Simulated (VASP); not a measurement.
# AgBr (I4/mmm) in VASP: a series of runs, part 2 of 2

VASP 6.6.1. The steps go on from the part before.

**4. Relaxation of shape and atoms at fixed volume, PBE (24.16 Å³/atom)**

INCAR

```
SYSTEM = AgBr
ALGO     = Normal         ! electronic algorithm
EDIFF    = 1E-7           ! SCF threshold, eV
EDIFFG   = -0.01          ! ionic threshold
ENCUT    = 500            ! plane-wave cutoff, eV
GGA      = PE             ! functional
GGA_COMPAT= .FALSE.      
IBRION   = 2              ! ionic algorithm
ISIF     = 4              ! what is computed and relaxed
ISMEAR   = 0              ! smearing method
LASPH    = .TRUE.         ! aspherical terms in the spheres
LCHARG   = .FALSE.        ! write CHGCAR
LREAL    = .FALSE.        ! projectors in reciprocal space
LWAVE    = .FALSE.        ! write WAVECAR
NELM     = 120            ! most SCF steps
NELMIN   = 4            
NSW      = 50             ! ionic steps
PREC     = Accurate       ! precision mode
SIGMA    = 0.02           ! smearing width, eV
```

KPOINTS

```
k-points
0
G
  10 10 10
  0 0 0
```

POSCAR

```
AgBr
1.0
   -2.0445614637      2.0445614637      2.8901036282
    2.0445614637     -2.0445614637      2.8901036282
    2.0445614637      2.0445614637     -2.8901036282
Ag Br
1 1
Direct
    0.5000000000      0.5000000000      0.0000000000
    0.0000000000      0.0000000000      0.0000000000
```

Potentials or basis: VASP PAW PBE potentials, release 64 (Ag, Br).

Command:

```
cat potpaw_PBE.64/Ag/POTCAR potpaw_PBE.64/Br/POTCAR > POTCAR
mpirun -np 1 vasp_std > vasp.out
```

OUTCAR:

```text
SYSTEM = AgBr
   EDIFF = 1E-7
   EDIFFG = -0.01
   ENCUT = 500
   GGA = PE
   IBRION = 2
   ISIF = 4
   ISMEAR = 0
   LASPH = .TRUE.
   LREAL = .FALSE.
   NELM = 120
   NELMIN = 4
   NSW = 50
   PREC = Accurate

 ion  position               nearest neighbor table
   1  0.500  0.500  0.000-   2 2.89   2 2.89   2 2.89   2 2.89   2 2.89   2 2.89
   2  0.000  0.000  0.000-   1 2.89   1 2.89   1 2.89   1 2.89   1 2.89   1 2.89

  LATTYP: Found a body centered tetragonal cell.
 ALAT       =     4.0891229274
 C/A-ratio  =     1.4135567355

  Lattice vectors:

 A1 = (  -2.0445614637,   2.0445614637,   2.8901036282)
 A2 = (   2.0445614637,  -2.0445614637,   2.8901036282)
 A3 = (   2.0445614637,   2.0445614637,  -2.8901036282)

Analysis of symmetry for initial positions (statically):
=====================================================================
 Subroutine PRICEL returns:
 Original cell was already a primitive cell.

 Routine SETGRP: Setting up the symmetry group for a
 body centered tetragonal supercell.

 Subroutine GETGRP returns: Found 16 space group operations
[... 171 lines left out ...]
 fundamental gap:      0.6752867816
 Fermi energy:         3.4678038592

 k-point     1 :       0.0000    0.0000    0.0000
  band No.  band energies     occupation
      1     -11.5858      2.00000
      2       0.6505      2.00000
      3       0.6505      2.00000
      4       0.6506      2.00000
      5       0.6508      2.00000
      6       0.6515      2.00000
      7       1.4993      2.00000
      8       1.5009      2.00000
      9       1.5009      2.00000
     10       4.0339      0.00000
     11      13.2757      0.00000
     12      13.2757      0.00000
     13      13.2772      0.00000
[... 354 lines left out ...]
  band No.  band energies     occupation
      1     -11.1216      2.00000
      2      -0.9947      2.00000
      3      -0.5804      2.00000
      4      -0.4358      2.00000
      5       0.8370      2.00000
      6       0.9726      2.00000
      7       1.2182      2.00000
      8       1.6219      2.00000
      9       2.5093      2.00000
     10       6.8238      0.00000
     11       9.7815      0.00000
     12      11.3399      0.00000
     13      11.9234      0.00000

 [... further k-points ...]
[... 5 lines left out ...]
  --------------------------------------------------------------------------------------
  -------------------------------------------------------------------------------------
  Total        0.3707384      0.3707384      0.3748786      0.0000000      0.0000000      0.0000000
  in kB       12.2914861     12.2914861     12.4287497      0.0000000      0.0000000      0.0000000
  external PRESSURE =      12.3372406 kB  Pullay stress =       0.0000000 kB

 VOLUME and BASIS-vectors are now :
 -----------------------------------------------------------------------------
  energy-cutoff  :      500.00
  volume of cell :       48.33
      direct lattice vectors                 reciprocal lattice vectors
    -2.044561464  2.044561464  2.890103628     0.000000000  0.244551220  0.173004177
     2.044561464 -2.044561464  2.890103628     0.244551220  0.000000000  0.173004177
     2.044561464  2.044561464 -2.890103628     0.244551220  0.244551220  0.000000000

 POSITION                                       TOTAL-FORCE (eV/Angst)
 -----------------------------------------------------------------------------------
      0.00000      0.00000      2.89010        -0.000000      0.000000      0.000000
      0.00000      0.00000      0.00000         0.000000     -0.000000     -0.000000
 -----------------------------------------------------------------------------------
    total drift:                                0.000000     -0.000000      0.000000

  FREE ENERGIE OF THE ION-ELECTRON SYSTEM (eV)
  ---------------------------------------------------
  free  energy   TOTEN  =        -4.9947732233 eV

  energy  without entropy=       -4.9947732233  energy(sigma->0) =       -4.99477322

 reached required accuracy - stopping structural energy minimisation
```

OSZICAR:

```text
N       E                     dE             d eps       ncg     rms          rms(c)
DAV:   1     0.892910301888E+02    0.89291E+02   -0.85091E+03  2652   0.121E+03
DAV:   2    -0.184408419571E+01   -0.91135E+02   -0.85125E+02  3132   0.235E+02
DAV:   3    -0.509506211750E+01   -0.32510E+01   -0.32390E+01  3082   0.452E+01
DAV:   4    -0.511312513263E+01   -0.18063E-01   -0.18060E-01  2912   0.384E+00
DAV:   5    -0.511326114278E+01   -0.13601E-03   -0.13601E-03  3072   0.336E-01    0.564E+00
DAV:   6    -0.499841414732E+01    0.11485E+00   -0.24171E-01  2717   0.737E+00    0.370E+00
DAV:   7    -0.499471746793E+01    0.36967E-02   -0.73420E-02  2697   0.211E+00    0.152E+00
DAV:   8    -0.499470795321E+01    0.95147E-05   -0.45941E-03  2767   0.852E-01    0.276E-01
DAV:   9    -0.499474310527E+01   -0.35152E-04   -0.69969E-04  2872   0.340E-01    0.336E-02
DAV:  10    -0.499476715084E+01   -0.24046E-04   -0.50913E-05  2762   0.108E-01    0.195E-02
DAV:  11    -0.499477377483E+01   -0.66240E-05   -0.14846E-05  2812   0.363E-02    0.737E-03
DAV:  12    -0.499477323515E+01    0.53967E-06   -0.14950E-06  2975   0.155E-02    0.257E-03
DAV:  13    -0.499477322329E+01    0.11858E-07   -0.45167E-07  2819   0.493E-03
   1 F= -.49947732E+01 E0= -.49947732E+01  d E =-.499477E+01
```

Run time: 1.9 min. Hardware: 1 thread of AMD EPYC, shared host; peak memory 0.18 GiB.

Results:

* Free energy: -4.9948 eV
* Pressure after relaxing: 1.2 GPa
* Band gap on the k mesh: 0.68 eV (least direct gap 2.53 eV)

Final structure:
```xyz
2
Lattice="-2.0446 2.0446 2.8901 2.0446 -2.0446 2.8901 2.0446 2.0446 -2.8901" Properties=species:S:1:pos:R:3 pbc="T T T"
Ag    0.0000    0.0000    2.8901
Br    0.0000    0.0000    0.0000
```

Caveat: semilocal functionals underestimate gaps, and a narrow one can read as zero. A k mesh can miss the band edges.

**5. Summary**

| task | cell | gap on the mesh (eV) | pressure (GPa) |
| --- | --- | --- | --- |
| single point | a = 4.088 Å, angles 120.0, 120.0, 90.0°, 2 atoms | 0.68 | 1.2 |
| single point | a = 4.130 Å, angles 120.0, 120.0, 90.0°, 2 atoms | 0.69 | 0.0 |
| relaxation of shape and atoms at fixed volume | relaxed from a = 4.088 Å, angles 120.0, 120.0, 90.0°, 2 atoms | 0.68 | 1.2 |

Alike in all rows: level PBE; potentials or basis VASP PAW PBE potentials, release 64 (Ag, Br); no spin polarisation; k mesh 10 × 10 × 10; cutoff (eV) 500; smearing gaussian 0.02 eV.

Caveats: semilocal functionals underestimate gaps, and a narrow one can read as zero.

Absolute energies hang on the potentials; compare differences alone.
